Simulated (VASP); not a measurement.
# ZrN in VASP: further runs, part 2 of 2

VASP 6.6.1. Earlier steps stand in the parts before.

### 5 Single point, PBE

This run uses another cell than the first one.

INCAR reads:

```
PREC = Accurate
ENCUT = 520
EDIFF = 1E-6
ISMEAR = 0
SIGMA = 0.05
LREAL = False
LASPH = True
NELM = 120
ALGO = Normal
ISIF = 2
LWAVE = False
LCHARG = False
GGA = PE
NBANDS = 25
GGA_COMPAT = False
NELMDL = -8
```

KPOINTS reads:

```
regular mesh
0
Gamma
  6 6 6
```

POSCAR reads:

```
ZrN
1.0
    0.0000000000      2.3000000000      2.3000000000
    2.3000000000      0.0000000000      2.3000000000
    7.4867513459      7.4867513459     -2.8867513459
Zr N
2 2
Direct
    0.5808149576      0.5808149576      0.1287775636
    0.7424448728      0.7424448728      0.3863326908
    0.0000000000      0.0000000000      0.0000000000
    0.1616299152      0.1616299152      0.2575551272
```

Potentials or basis: VASP PAW PBE potentials, release 64 (Zr_sv, N).

The run is started by

```console
$ cat potpaw_PBE.64/Zr_sv/POTCAR potpaw_PBE.64/N/POTCAR > POTCAR
$ mpirun -np 1 vasp_std > vasp.out
```

OUTCAR:

```text
PREC = Accurate
   ENCUT = 520
   EDIFF = 1E-6
   ISMEAR = 0
   LREAL = False
   LASPH = True
   NELM = 120
   ISIF = 2
   GGA = PE
   NELMDL = -8

 ion  position               nearest neighbor table
   1  0.581  0.581  0.129-   4 2.30   4 2.30   4 2.30   3 2.30   3 2.30   3 2.30   2 3.25   2 3.25
                             2 3.25
   2  0.742  0.742  0.386-   4 2.30   4 2.30   4 2.30   1 3.25   1 3.25   1 3.25
   3  0.000  0.000  0.000-   1 2.30   1 2.30   1 2.30
   4  0.162  0.162  0.258-   1 2.30   1 2.30   1 2.30   2 2.30   2 2.30   2 2.30

  LATTYP: Found a trigonal (rhomboedric) cell.
 ALAT       =    10.4812320251
 COS(alpha) =     0.9518461515

  Lattice vectors:

 A1 = (   7.4867513459,   5.1867513459,  -5.1867513459)
 A2 = (   5.1867513459,   5.1867513459,  -7.4867513459)
 A3 = (   5.1867513459,   7.4867513459,  -5.1867513459)

Analysis of symmetry for initial positions (statically):
=====================================================================
 Subroutine PRICEL returns:
 Original cell was already a primitive cell.

 Routine SETGRP: Setting up the symmetry group for a
 trigonal (rhombohedral) supercell.

 Subroutine GETGRP returns: Found  6 space group operations
 (whereof  6 operations were pure point group operations)
 out of a pool of 12 trial point group operations.

The static configuration has the point symmetry C_3v.

Analysis of symmetry for dynamics (positions and initial velocities):
=====================================================================
 Subroutine PRICEL returns:
 Original cell was already a primitive cell.

 Routine SETGRP: Setting up the symmetry group for a
 trigonal (rhombohedral) supercell.

 Subroutine GETGRP returns: Found  6 space group operations
 (whereof  6 operations were pure point group operations)
 out of a pool of 12 trial point group operations.

The dynamic configuration has the point symmetry C_3v.

 Subroutine INISYM returns: Found  6 space group operations
[... 118 lines left out ...]
   IALGO  =     38    algorithm
   IMIX   =      4    mixing-type and parameters
     AMIX     =   0.40;   BMIX     =  1.00
     AMIX_MAG =   1.60;   BMIX_MAG =  1.00
  volume/ion in A,a.u.               =      23.62       159.40
  Fermi-wavevector in a.u.,A,eV,Ry     =   1.164448  2.200487 18.448667  1.355939
  Thomas-Fermi vector in A             =   2.300986
   LORBIT       =      0    0 simple, 1 ext, 2 COOP (PROOUT), +10 PAW based schemes
   GGA     = PE    functional components
   LHFCALC =     F    Hartree Fock is set to
   AEXX    =    0.0000 exact exchange contribution
   IVDW    =     0    specifies the selected vdW correction
   LEPSILON=     F    determine dielectric tensor
   LRPA    =     F    only Hartree local field effects (RPA)
 non-spin polarized calculation
 Gauss-broadening in eV      SIGMA  =   0.05
  energy-cutoff  :      520.00
  volume of cell :       94.48
 maximum number of plane-waves:      2578
   NGX = 13   NGY = 13   NGZ = 41

 number of electron      34.0000002 magnetization

 Free energy of the ion-electron system (eV)
  ---------------------------------------------------
  ext. energy  EPLUGINS =         0.00000000
  ---------------------------------------------------
  free energy    TOTEN  =       -35.58514857 eV

  energy without entropy =      -35.58324299  energy(sigma->0) =      -35.58419578

 E-fermi :   2.8622     XC(G=0):  -8.1374

 val. band max:        2.8109868034   @ k =   0.5000   0.0000   0.0000
 cond. band min:       2.9329203172   @ k =   0.3333   0.3333   0.1667
 fundamental gap:      0.1219335138
 Fermi energy:         2.8621825703

 k-point     1 :       0.0000    0.0000    0.0000
  band No.  band energies     occupation
      1     -46.4162      2.00000
      2     -45.2953      2.00000
      3     -24.7410      2.00000
      4     -24.0526      2.00000
      5     -24.0526      2.00000
      6     -23.4239      2.00000
[... 661 lines left out ...]
     24       7.3620      0.00000
     25       7.9893      0.00000

 [... further k-points ...]

------------------------ aborting loop because EDIFF is reached ----------------------------------------

  FORCE on cell =-STRESS in cart. coord.  units (eV):
  Direction    XX          YY          ZZ          XY          YZ          ZX
  --------------------------------------------------------------------------------------
  -------------------------------------------------------------------------------------
  Total       -3.2797012     -3.2797012     -3.2797012     -1.1038030      1.1038030      1.1038030
  in kB      -55.6162314    -55.6162314    -55.6162314    -18.7179737     18.7179737     18.7179737
  external PRESSURE =     -55.6162314 kB  Pullay stress =       0.0000000 kB

 VOLUME and BASIS-vectors are now :
 -----------------------------------------------------------------------------
  energy-cutoff  :      520.00
  volume of cell :       94.48
      direct lattice vectors                 reciprocal lattice vectors
     0.000000000  2.300000000  2.300000000    -0.182254366  0.252528242  0.182254366
     2.300000000  0.000000000  2.300000000     0.252528242 -0.182254366  0.182254366
     7.486751346  7.486751346 -2.886751346     0.055990245  0.055990245 -0.055990245

 POSITION                                       TOTAL-FORCE (eV/Angst)
 -----------------------------------------------------------------------------------
      2.30000      2.30000      2.30000        -2.875965     -2.875965      2.875965
      4.60000      4.60000      2.30000        -0.237725     -0.237725      0.237725
      0.00000      0.00000      0.00000         2.435044      2.435044     -2.435044
      2.30000      2.30000     -0.00000         0.678646      0.678646     -0.678646
 -----------------------------------------------------------------------------------
    total drift:                                0.000081      0.000081     -0.000084

  FREE ENERGIE OF THE ION-ELECTRON SYSTEM (eV)
  ---------------------------------------------------
  free  energy   TOTEN  =       -35.5851485745 eV

  energy  without entropy=      -35.5832429941  energy(sigma->0) =      -35.58419578
```

Wall time 80 s (1 thread of Intel Xeon Platinum 8259CL at 2.50GHz (Skylake/Cascade Lake), shared host); peak memory 0.24 GiB.

What came out:

* Free energy: -35.5851 eV
* Largest force: 4.981 eV/Å
* Band gap on the k mesh: 0.12 eV (least direct gap 0.19 eV)

Forces on the atoms (eV/Å):
```
Zr  -2.876 -2.876  2.876
Zr  -0.238 -0.238  0.238
N    2.435  2.435 -2.435
N    0.679  0.679 -0.679
```

Levels at points of the mesh, in eV from the valence-band top:
| k point | band 15 | band 16 | band 17 | band 18 | band 19 | band 20 |
| --- | --- | --- | --- | --- | --- | --- |
| (0.00, 0.00, 0.00) | -0.46 | -0.30 | -0.30 | 0.79 | 1.36 | 1.36 |
| (0.50, 0.00, 0.00) | -1.21 | -0.20 | 0.00 | 0.41 | 2.13 | 2.78 |
| (0.00, 0.00, 0.50) | -0.37 | -0.30 | -0.30 | 0.74 | 1.36 | 1.36 |
| (0.50, 0.00, 0.50) | -1.21 | -0.20 | -0.01 | 0.42 | 2.12 | 2.80 |

Caveat: there is no dipole correction, which matters where the two faces differ.

### 6 The runs side by side

| cell | gap on the mesh (eV) | largest force (eV/Å) |
| --- | --- | --- |
| a = 3.253, b = 3.253, c = 7.345 Å, angles 63.7, 63.7, 60.0°, 4 atoms | none | 2.74 |
| a = 3.253, b = 3.253, c = 8.220 Å, angles 66.7, 66.7, 60.0°, 4 atoms | none | 4.52 |
| a = 3.253, b = 3.253, c = 9.121 Å, angles 69.1, 69.1, 60.0°, 4 atoms | none | 4.87 |
| a = 3.253, b = 3.253, c = 10.974 Å, angles 72.8, 72.8, 60.0°, 4 atoms | 0.12 | 4.98 |

Alike in all rows: task single point; level PBE; potentials or basis VASP PAW PBE potentials, release 64 (Zr_sv, N); no spin polarisation; k mesh 6 × 6 × 6; cutoff (eV) 520; smearing gaussian 0.05 eV.

Caveats: some runs use coarse meshes; there is no dipole correction, which matters where the two faces differ (at least some runs).

Absolute energies hang on the potentials; compare differences alone.

The gap in the log of VASP goes by the Fermi energy; the results here count the filled bands.